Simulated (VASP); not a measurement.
Here is a VASP 6.6.1 calculation.

INCAR

```
SYSTEM = Si16C15
PREC     = Accurate       ! precision mode
ENCUT    = 520            ! plane-wave cutoff, eV
EDIFF    = 1E-6           ! SCF threshold, eV
ISMEAR   = -1             ! smearing method
SIGMA    = 0.01           ! smearing width, eV
LREAL    = Auto         
LASPH    = .True.         ! aspherical terms in the spheres
NELM     = 120            ! most SCF steps
ALGO     = Normal         ! electronic algorithm
ISIF     = 2              ! what is computed and relaxed
LWAVE    = .False.        ! write WAVECAR
LCHARG   = .False.        ! write CHGCAR
GGA      = PE             ! functional
NBANDS   = 83             ! bands
GGA_COMPAT= .False.
```

KPOINTS

```
Automatic mesh
0
Gamma
  1 1 1
  0 0 0
```

Contents of POSCAR:

```
Si16C15
1.0
   -4.3797050000      4.3797050000     -4.3797050000
    4.3797050000      4.3797050000      4.3797050000
    4.3797050000     -4.3797050000     -4.3797050000
Si C
16 15
Direct
    0.0230161620      0.0057994774      0.7614321056
   -0.0111764377      0.2451769012      0.4991527968
   -0.0113831868      0.4992618224      0.2449134131
    0.0239620020      0.7628259209      0.0059846497
    0.2443064088     -0.0001696461      0.4845070615
    0.3193688844      0.3236765947      0.3236328703
    0.2442976182      0.4846582133     -0.0002464778
    0.2390487487      0.7332896850      0.7332300920
    0.4767233181     -0.0150214455      0.2275509424
    0.4759100213      0.2270059285     -0.0150310352
    0.5049159704      0.5031868585      0.7595328909
    0.5047124178      0.7593721495      0.5030139016
    0.7225491215     -0.0112655989     -0.0114978064
    0.7508247702      0.2540116286      0.7518883121
    0.7279490285      0.5007079244      0.5006421665
    0.7507607248      0.7517691260      0.2536082910
    0.2366249553      0.0808978002      0.0809522559
   -0.0073472985      0.2399320274      0.7534355624
   -0.0219410896      0.4879305798      0.4877889036
   -0.0072620188      0.7537051011      0.2396018682
    0.2492271740     -0.0186068468      0.7245800802
    0.2480866862      0.2570040676      0.5151850410
    0.2478291346      0.5151136892      0.2568002868
    0.2497541501      0.7249580737     -0.0184156239
    0.5016616416      0.0118554789      0.4916722702
    0.5015040967      0.4914842438      0.0118186042
    0.4915383570      0.7402881016      0.7402568210
    0.7397563306     -0.0025091873      0.2411134997
    0.7394055079      0.2412541484     -0.0026250626
    0.7599176200      0.5121024133      0.7615447844
    0.7595322059      0.7614049348      0.5115282879
```

Potentials or basis: VASP PAW PBE potentials, release 64 (Si, C).

The run is started by

```sh
$ cat potpaw_PBE.64/Si/POTCAR potpaw_PBE.64/C/POTCAR > POTCAR
$ mpirun -np 1 vasp_gam > vasp.out
```

(1) Predict the band gap on the k mesh.

(2) What does it give for the pressure?

(3) What does it give for the largest force?

## Answers

(1) 1.15 eV.

(2) -0.2 GPa.

(3) 0.019 eV/Å.

Caveat: the k points lie up to 1.01 Å⁻¹ apart, too coarse for converged energies, forces and pressures.

Run time: the PBE single point behind this (31 atoms in its input) needed 40 s of wall time on one MPI rank of Intel Xeon 8481C. The host was shared, so the time is rough.
